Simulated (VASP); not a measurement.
Write the native input for VASP 6.6.1 that does the following.

```yaml
Task: single point
Functional: PBE
Potentials_or_basis: VASP PAW PBE potentials, release 64 (V_sv, O)
Cutoff: 520 eV
k_mesh: 9 × 9 × 1
Occupations: gaussian, width 0.1 eV
Spin: no spin polarisation
Dipole_correction: yes
Further_INCAR_settings: ALGO = Normal; EDIFF = 1e-07; NBANDS = 37
```

The structure of V4O lies in POSCAR:

```
V4O
1.0
    2.9971751491      0.0000000000      0.0000000000
    0.0000000000      2.9971751491      0.0000000000
    0.0000000000      0.0000000000     21.3333819395
V O
4 1
Direct
    0.5000000000      0.5000000000      0.1874995728
    0.0000000000      0.0000000000      0.2577457053
    0.5000000000      0.5000000000      0.3267158760
    0.0000000000      0.0000000000      0.3906263884
    0.1250000000      0.1250000000      0.5007823874
```

The input as run:

INCAR

```
SYSTEM = V4O
PREC = Accurate ; ENCUT = 520
EDIFF = 1E-7 ; ISMEAR = 0
SIGMA = 0.1 ; LREAL = .False.
LASPH = .True. ; NELM = 60
ALGO = Normal ; ISIF = 2
LWAVE = .False. ; LCHARG = .False.
LDIPOL = .True. ; IDIPOL = 3
DIPOL = 0.5 0.5 0.333 ; GGA = PE
NBANDS = 37
```

KPOINTS

```
regular mesh
0
Gamma
  9 9 1
  0 0 0
```

Potentials or basis: VASP PAW PBE potentials, release 64 (V_sv, O).

The run is started by

```sh
$ cat potpaw_PBE.64/V_sv/POTCAR potpaw_PBE.64/O/POTCAR > POTCAR
$ mpirun -np 1 vasp_std > vasp.out
```

It gave:

```yaml
Largest_force: 4.690 eV/Å
Band_gap_on_the_k_mesh: zero (bands 29 and 30 overlap by 0.70 eV)
```

Caveat: the run has no spin polarisation.

It took 10 min on 1 thread of Oxide Virtual Turin-like Processor, with other jobs on the host, peak memory 0.33 GiB.
